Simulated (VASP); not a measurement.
# ReBi (anti NiAs type) (P6_3/mmc) in VASP: single point with LDA

Aim: the single point of ReBi (anti NiAs type) with LDA.

Program: VASP 6.6.1. These are calculated values, not measurements. Logs are shortened: lines on timing, memory, paths and dates and some standing lists are left out, and cuts for length are marked.

### 1 The cell of the first run

The structure is hexagonal, space group P6_3/mmc (No. 194). The conventional cell has a = 3.087 Å, b = 3.087 Å, c = 8.384 Å, α = 90.00°, β = 90.00°, γ = 120.00°. Bi (site symmetry -3m) has 6 Re at 2.75 Å and 6 Bi at 3.09 Å within 3.6 Å. Within 3.6 Å of Re (site symmetry -6m2) lie 6 Bi at 2.75 Å and 6 Re at 3.09 Å.

### 2 Single point, LDA

INCAR reads:

```
PREC = Accurate
ENCUT = 600
EDIFF = 1E-6
ISMEAR = -1
SIGMA = 0.1
LREAL = F
LASPH = T
NELM = 120
ALGO = Normal
ISIF = 2
LWAVE = F
LCHARG = F
NBANDS = 30
GGA_COMPAT = F
```

KPOINTS reads:

```
Automatic mesh
0
Gamma
  9 9 5
```

POSCAR reads:

```
ReBi
1.0
    3.0867159853      0.0000000000      0.0000000000
   -1.5433579926      2.6731744575      0.0000000000
    0.0000000000      0.0000000000      8.3836542507
Bi Re
2 2
Direct
    0.0000000000      0.0000000000      0.0000000000
    0.0000000000      0.0000000000      0.5000000000
    0.3333333333      0.6666666667      0.2500000000
    0.6666666667      0.3333333333      0.7500000000
```

Potentials or basis: VASP PAW LDA potentials, release 64 (Bi_d, Re).

Launch:

```sh
$ cat potpaw_LDA.64/Bi_d/POTCAR potpaw_LDA.64/Re/POTCAR > POTCAR
$ mpirun -np 1 vasp_std > vasp.out
```

OUTCAR:

```text
PREC = Accurate
   ENCUT = 600
   EDIFF = 1E-6
   ISMEAR = -1
   LREAL = F
   LASPH = T
   NELM = 120
   ISIF = 2

 ion  position               nearest neighbor table
   1  0.000  0.000  0.000-   3 2.75   4 2.75   3 2.75   4 2.75   4 2.75   3 2.75
   2  0.000  0.000  0.500-   3 2.75   4 2.75   3 2.75   4 2.75   4 2.75   3 2.75
   3  0.333  0.667  0.250-   1 2.75   2 2.75   1 2.75   2 2.75   1 2.75   2 2.75
   4  0.667  0.333  0.750-   1 2.75   2 2.75   1 2.75   2 2.75   1 2.75   2 2.75

  LATTYP: Found a hexagonal cell.
 ALAT       =     3.0867159853
 C/A-ratio  =     2.7160432935

  Lattice vectors:

 A1 = (   3.0867159853,   0.0000000000,   0.0000000000)
 A2 = (  -1.5433579926,   2.6731744575,   0.0000000000)
 A3 = (   0.0000000000,   0.0000000000,   8.3836542507)

Analysis of symmetry for initial positions (statically):
=====================================================================
 Subroutine PRICEL returns:
 Original cell was already a primitive cell.

 Routine SETGRP: Setting up the symmetry group for a
 hexagonal supercell.

 Subroutine GETGRP returns: Found 24 space group operations
 (whereof 12 operations were pure point group operations)
 out of a pool of 24 trial point group operations.

The static configuration has the point symmetry D_3d.
 The point group associated with its full space group is D_6h.

Analysis of symmetry for dynamics (positions and initial velocities):
=====================================================================
 Subroutine PRICEL returns:
 Original cell was already a primitive cell.

 Routine SETGRP: Setting up the symmetry group for a
 hexagonal supercell.

 Subroutine GETGRP returns: Found 24 space group operations
 (whereof 12 operations were pure point group operations)
 out of a pool of 24 trial point group operations.

The dynamic configuration has the point symmetry D_3d.
 The point group associated with its full space group is D_6h.

 Subroutine INISYM returns: Found 24 space group operations
 (whereof 12 operations are pure point group operations),
 and found     1 'primitive' translations

----------------------------------------------------------------------------------------

                                     Primitive cell

  volume of cell :      69.1763

  direct lattice vectors                    reciprocal lattice vectors
     3.086715985  0.000000000  0.000000000     0.323968906  0.187043535  0.000000000
    -1.543357993  2.673174458  0.000000000     0.000000000  0.374087070  0.000000000
     0.000000000  0.000000000  8.383654251     0.000000000  0.000000000  0.119279728

  length of vectors
     3.086715985  3.086715985  8.383654251     0.374087070  0.374087070  0.119279728

  position of ions in fractional coordinates (direct lattice)
     0.000000000  0.000000000  0.000000000
     0.000000000  0.000000000  0.500000000
     0.333333333  0.666666667  0.250000000
     0.666666667  0.333333333  0.750000000

  ion indices of the primitive-cell ions
   primitive index   ion index
                 1           1
                 2           2
                 3           3
                 4           4

----------------------------------------------------------------------------------------

 KPOINTS: Automatic mesh

Automatic generation of k-mesh.
 Grid dimensions read from file:
 generate k-points for:    9    9    5

 Generating k-lattice:

  Cartesian coordinates                     Fractional coordinates (reciprocal lattice)
     0.035996545  0.020782615  0.000000000     0.111111111 -0.000000000  0.000000000
     0.000000000  0.041565230  0.000000000     0.000000000  0.111111111  0.000000000
     0.000000000  0.000000000  0.023855946     0.000000000  0.000000000  0.200000000

  Length of vectors
     0.041565230  0.041565230  0.023855946

  Shift w.r.t. Gamma in fractional coordinates (k-lattice)
     0.000000000  0.000000000  0.000000000

 Subroutine IBZKPT returns following result:
 ===========================================

 Found     36 irreducible k-points:

 Following reciprocal coordinates:
            Coordinates               Weight
  0.000000  0.000000  0.000000      1.000000
  0.111111  0.000000  0.000000      6.000000
  0.222222  0.000000  0.000000      6.000000
  0.333333  0.000000  0.000000      6.000000
  0.444444  0.000000  0.000000      6.000000
  0.111111  0.111111  0.000000      6.000000
[... 16 lines left out ...]
  0.333333  0.222222  0.200000     24.000000
  0.333333  0.333333  0.200000      4.000000
 [... further k-points ...]
   k-points           NKPTS =     36   k-points in BZ     NKDIM =     36   number of bands    NBANDS=     30
   number of dos      NEDOS =    301   number of ions     NIONS =      4
   total plane-waves  NPLWV =  54880
   dimension x,y,z NGX =    28 NGY =   28 NGZ =   70
   dimension x,y,z NGXF=    56 NGYF=   56 NGZF=  140
   ions per type =               2   2
   NGX,Y,Z   is equivalent  to a cutoff of  15.08, 15.08, 13.88 a.u.
   NGXF,Y,Z  is equivalent  to a cutoff of  30.16, 30.16, 27.76 a.u.
 SYSTEM =  unknown system
   PREC   = accura    normal or accurate (medium, high low for compatibility)
   ISTART =      0    job   : 0-new  1-cont  2-samecut
   ICHARG =      2    charge: 1-file 2-atom 10-const
   ISPIN  =      1    spin polarized calculation?
   LNONCOLLINEAR =      F non collinear calculations
   LSORBIT =      F    spin-orbit coupling
   LASPH  =      T    aspherical Exc in radial PAW
   ENCUT  =  600.0 eV  44.10 Ry    6.64 a.u.   6.16  6.16 16.74*2*pi/ulx,y,z
   NELM   =    120;   NELMIN=  2; NELMDL= -5     # of ELM steps
   EDIFF  = 0.1E-05   stopping-criterion for ELM
   LREAL  =      F    real-space projection
   EDIFFG = 0.1E-04   stopping-criterion for IOM
   NSW    =      0    number of steps for IOM
   IBRION =     -1    ionic relax: 0-MD 1-quasi-New 2-CG
   NFREE  =      0    steps in history (QN), initial steepest desc. (CG)
   ISIF   =      2    stress and relaxation
   ISYM   =      2    0-nonsym 1-usesym 2-fastsym
   POTIM  = 0.5000    time-step for ionic-motion
   TEBEG  =    0.0;   TEEND  =   0.0 temperature during run
   PSTRESS=    0.0 pullay stress
   NELECT =      44.0000    total number of electrons
   NUPDOWN=      -1.0000    fix difference up-down
   EMIN   =  10.00;   EMAX   =-10.00  energy-range for DOS
   EFERMI =   0.00;   METHOD = LEGACY
   ISMEAR =    -1;   SIGMA  =   0.10  broadening in eV -4-tet -1-fermi 0-gaus
   EFERMI_NEDOS =   21; number of points for ismear=-14 and -15
   IALGO  =     38    algorithm
   IMIX   =      4    mixing-type and parameters
     AMIX     =   0.40;   BMIX     =  1.00
     AMIX_MAG =   1.60;   BMIX_MAG =  1.00
  volume/ion in A,a.u.               =      17.29       116.71
  Fermi-wavevector in a.u.,A,eV,Ry     =   1.407905  2.660554 26.969412  1.982196
  Thomas-Fermi vector in A             =   2.530117
   LORBIT       =      0    0 simple, 1 ext, 2 COOP (PROOUT), +10 PAW based schemes
   GGA     = CA    functional components
   LHFCALC =     F    Hartree Fock is set to
   AEXX    =    0.0000 exact exchange contribution
   IVDW    =     0    specifies the selected vdW correction
   LEPSILON=     F    determine dielectric tensor
   LRPA    =     F    only Hartree local field effects (RPA)
 non-spin polarized calculation
  energy-cutoff  :      600.00
  volume of cell :       69.18
 maximum number of plane-waves:      2334
 NGX is ok and might be reduce to    28

 number of electron      44.0000001 magnetization

 Free energy of the ion-electron system (eV)
  ---------------------------------------------------
  ext. energy  EPLUGINS =         0.00000000
  ---------------------------------------------------
  free energy    TOTEN  =       -31.40311415 eV

  energy without entropy =      -31.28895422  energy(sigma->0) =      -31.34603419

 E-fermi :  11.6374     XC(G=0): -13.2618

 val. band max:       11.6349948071   @ k =   0.2222   0.1111   0.0000
 cond. band min:      11.6583577072   @ k =   0.1111   0.0000   0.0000
 fundamental gap:      0.0233629001
 Fermi energy:        11.6373960755

 k-point     1 :       0.0000    0.0000    0.0000
  band No.  band energies     occupation
      1     -11.8450      2.00000
      2     -11.8442      2.00000
      3     -11.8442      2.00000
      4     -11.8322      2.00000
      5     -11.8322      2.00000
      6     -11.8095      2.00000
[... 22 lines left out ...]
     29      19.5625      0.00000
     30      20.6280      0.00000

 k-point     2 :       0.1111    0.0000    0.0000
  band No.  band energies     occupation
      1     -11.8610      2.00000
      2     -11.8582      2.00000
      3     -11.7946      2.00000
      4     -11.7902      2.00000
      5     -11.7788      2.00000
      6     -11.7654      2.00000
[... 22 lines left out ...]
     29      19.1463      0.00000
     30      20.4281      0.00000

 k-point     3 :       0.2222    0.0000    0.0000
  band No.  band energies     occupation
      1     -11.9188      2.00000
      2     -11.9125      2.00000
      3     -11.6787      2.00000
      4     -11.6537      2.00000
      5     -11.6490      2.00000
      6     -11.6422      2.00000
[... 22 lines left out ...]
     29      18.8705      0.00000
     30      19.8539      0.00000

 k-point     4 :       0.3333    0.0000    0.0000
  band No.  band energies     occupation
      1     -11.9893      2.00000
      2     -11.9719      2.00000
      3     -11.7187      2.00000
      4     -11.6787      2.00000
      5     -11.5692      2.00000
      6     -11.5437      2.00000
[... 616 lines left out ...]
     29      17.4684      0.00000
     30      18.7437      0.00000

 k-point    23 :       0.3333    0.2222    0.2000
  band No.  band energies     occupation
      1     -11.8277      2.00000
      2     -11.8036      2.00000
      3     -11.7259      2.00000
      4     -11.7106      2.00000
      5     -11.6325      2.00000
      6     -11.6268      2.00000
[... 22 lines left out ...]
     29      17.0021      0.00000
     30      17.6595      0.00000

 k-point    24 :       0.3333    0.3333    0.2000
  band No.  band energies     occupation
      1     -11.7157      2.00000
      2     -11.7157      2.00000
      3     -11.6737      2.00000
      4     -11.6737      2.00000
      5     -11.6256      2.00000
      6     -11.6256      2.00000
[... 22 lines left out ...]
     29      15.9452      0.00000
     30      18.9162      0.00000

 [... further k-points ...]

------------------------ aborting loop because EDIFF is reached ----------------------------------------

  FORCE on cell =-STRESS in cart. coord.  units (eV):
  Direction    XX          YY          ZZ          XY          YZ          ZX
  --------------------------------------------------------------------------------------
  -------------------------------------------------------------------------------------
  Total       10.0439981     10.0439981      9.9792178      0.0000000      0.0000000     -0.0000000
  in kB      232.6268675    232.6268674    231.1265040      0.0000000      0.0000000     -0.0000000
  external PRESSURE =     232.1267463 kB  Pullay stress =       0.0000000 kB

 VOLUME and BASIS-vectors are now :
 -----------------------------------------------------------------------------
  energy-cutoff  :      600.00
  volume of cell :       69.18
      direct lattice vectors                 reciprocal lattice vectors
     3.086715985  0.000000000  0.000000000     0.323968906  0.187043535  0.000000000
    -1.543357993  2.673174458  0.000000000     0.000000000  0.374087070  0.000000000
     0.000000000  0.000000000  8.383654251     0.000000000  0.000000000  0.119279728

 POSITION                                       TOTAL-FORCE (eV/Angst)
 -----------------------------------------------------------------------------------
      0.00000      0.00000      0.00000         0.000000      0.000000      0.000000
      0.00000      0.00000      4.19183         0.000000      0.000000      0.000000
     -0.00000      1.78212      2.09591        -0.000000     -0.000000      0.000000
      1.54336      0.89106      6.28774         0.000000      0.000000      0.000000
 -----------------------------------------------------------------------------------
    total drift:                               -0.000000      0.000000      0.000000

  FREE ENERGIE OF THE ION-ELECTRON SYSTEM (eV)
  ---------------------------------------------------
  free  energy   TOTEN  =       -31.4031141494 eV

  energy  without entropy=      -31.2889542241  energy(sigma->0) =      -31.34603419
```

It took 87 s on 1 thread of Intel Xeon 8481C, shared host; peak memory 0.23 GiB.

What came out:

| Item | Value |
| --- | --- |
| Free energy | -31.4031 eV |
| Pressure | 23.2 GPa |
| Band gap on the k mesh | zero (bands 22 and 23 overlap by 0.67 eV) |

Caveat: the cell stands under pressure; spin-orbit coupling is left out, which moves the levels of the heavy elements.

The gap in the log of VASP goes by the Fermi energy; the results here count the filled bands.